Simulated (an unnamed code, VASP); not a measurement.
This is a calculation of NiO for the unnamed code.

The input input.yaml:

```yaml
crystal:
  lattice:
    - [0.0, 2.28354846, 2.28354846]
    - [2.28354846, 0.0, 2.28354846]
    - [2.28354846, 2.28354846, 0.0]
  atoms:
    - { symbol: Ni, position: [0.0, 0.0, 0.0], spin: 1.0 }
    - { symbol: O, position: [0.25, 0.25, 0.25] }
hamiltonian:
  xc: pbe
  pseudopotentials: { kind: paw }
magnetization:
  spin_polarized: true
kpoints:
  mp_grid: { grid: [10, 10, 10] }
scf:
  occupations: { method: fermi_dirac, width: 0.05 }
output:
  forces: true
  stress: true
  eigenvalues: true
```

Potentials or basis: unnamed-code PAW.

Launch:

```sh
$ dft run input.yaml --threads 1 --pin off --max-ram 3584MiB --backend cpu --events-out ev --progress --plain --runs-dir out
```

**Question.** Set up the same calculation for VASP 6.6.1. Potentials there: VASP PAW PBE potentials, release 64 (Ni_sv_GW, O_h).

**Answer.** As run (the cutoff follows the program's own potentials):

INCAR

```
SYSTEM = NiO
PREC = Accurate ; ENCUT = 1340
EDIFF = 1E-6 ; ISMEAR = -1
SIGMA = 0.05 ; LREAL = .FALSE.
LASPH = .TRUE. ; NELM = 200
ALGO = Normal ; ISIF = 2
LWAVE = .FALSE. ; LCHARG = .FALSE.
ISPIN = 2 ; MAGMOM = 1 0
LORBIT = 11 ; LMAXMIX = 4
GGA = PE ; NBANDS = 23
GGA_COMPAT = .FALSE.
```

Contents of KPOINTS:

```
Automatic mesh
0
G
  10 10 10
  0 0 0
```

Contents of POSCAR:

```
NiO
1.0
    0.0000000000      2.2835484600      2.2835484600
    2.2835484600      0.0000000000      2.2835484600
    2.2835484600      2.2835484600      0.0000000000
Ni O
1 1
Direct
    0.0000000000      0.0000000000      0.0000000000
    0.2500000000      0.2500000000      0.2500000000
```

Potentials or basis: VASP PAW PBE potentials, release 64 (Ni_sv_GW, O_h).

Launch:

```sh
$ cat potpaw_PBE.64/Ni_sv_GW/POTCAR potpaw_PBE.64/O_h/POTCAR > POTCAR
$ mpirun -np 1 vasp_std > vasp.out
```

Both were run:

|  | VASP | unnamed code | unnamed code less VASP |
| --- | --- | --- | --- |
| gap on the k mesh at the Fermi level (eV) | none | none | - |
| pressure (GPa) | -7.1 | -7.3 | -0.23 |
| net moment per atom (μB) | 0.99 | 0.99 | -0.001 |
| size of the moment on the site where the two differ most (μB) | 0.28 | 0.38 | +0.104 |

Site moments also hang on the region over which each program counts them. A gap of «none» marks a metal or a gap that the smearing closes.

How long it took:

- unnamed code: 3.9 s of wall time on 1 thread of an Intel Xeon at 2.3 GHz, started by `dft run input.yaml --threads 1 --pin off --max-ram 3584MiB --backend cpu --events-out ev --progress --plain --runs-dir out`.

Each time is that of a single run on a shared host, so it is rough. A run may also have computed things that aren't shown. The unnamed code was a development build.
